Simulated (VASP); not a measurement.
Runs of VASP 6.6.1 on ZnSe. The structure is that of space group F-43m (No. 216), or close to it. The cells are those of the table. 

```tsv
cell	gap on the mesh (eV)	pressure (GPa)	largest force (eV/Å)
a = 4.048 Å, angles 58.7°, 2 atoms	1.03	-3.0	0.14
a = 4.008 Å, angles 60.0°, 2 atoms	1.07	-3.1	-
a = 3.968 Å, angles 61.3°, 2 atoms	(a)	-3.0	0.18
a = 4.028 Å, angles 59.3°, 2 atoms	1.05	-3.0	0.07
a = 3.988 Å, angles 60.7°, 2 atoms	1.03	-3.0	0.09
```

Alike in all rows: task single point; level LDA; potentials or basis VASP PAW LDA potentials, release 64 (Zn, Se); no spin polarisation; k mesh 6 × 6 × 6; cutoff (eV) 500; smearing gaussian 0.02 eV.

Task: Estimate the missing entries.

Result: (a) 1.01.

Caveats: the cell stands under tension (at least some runs).

A k mesh can miss the band edges, and the runs leave out spin-orbit coupling on Se.

Timing: 5 timed runs behind this (LDA single point; inputs of 2 atoms) took 13 to 22 s of wall time each (median 21 s), on one MPI rank of AMD EPYC 7R43 (Zen 3). Launch command: `mpirun -np 1 vasp_std > vasp.out`. The hosts were shared with other jobs.
